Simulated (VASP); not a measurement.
Runs of VASP 6.6.1 on TiB2. The structure is that of space group P6/mmm (No. 191), or close to it. The cells are those of the table. 

| cell | gap on the mesh (eV) | pressure (GPa) |
| --- | --- | --- |
| a = 3.016, b = 3.016, c = 3.197 Å, angles 90.0, 90.0, 120.0°, 3 atoms | none | 5.2 |
| a = 3.000, b = 3.000, c = 3.173 Å, angles 90.0, 90.0, 120.0°, 3 atoms | none | 10.2 |
| a = 2.971, b = 2.971, c = 3.131 Å, angles 90.0, 90.0, 120.0°, 3 atoms | none | (a) |
| a = 3.033, b = 3.033, c = 3.222 Å, angles 90.0, 90.0, 120.0°, 3 atoms | none | 0.2 |

Alike in all rows: task single point; level PBE; potentials or basis VASP PAW PBE potentials, release 64 (Ti_sv, B); no spin polarisation; k mesh 8 × 8 × 6; cutoff (eV) 500; smearing gaussian 0.1 eV.

Question: Estimate the missing entries.

Answer: (a) 20.2.

Caveats: the cell stands under pressure (at least some runs).

A gap of «none» marks levels without a gap at the run's occupations.

Timing: 4 timed runs behind this (PBE single point; inputs of 3 atoms) took 11 to 23 s of wall time each, on one MPI rank of Intel Xeon (Emerald Rapids) or Intel Xeon 8481C. Launch command: `mpirun -np 1 vasp_std > vasp.out`. The hosts were shared with other jobs, which can slow a run.
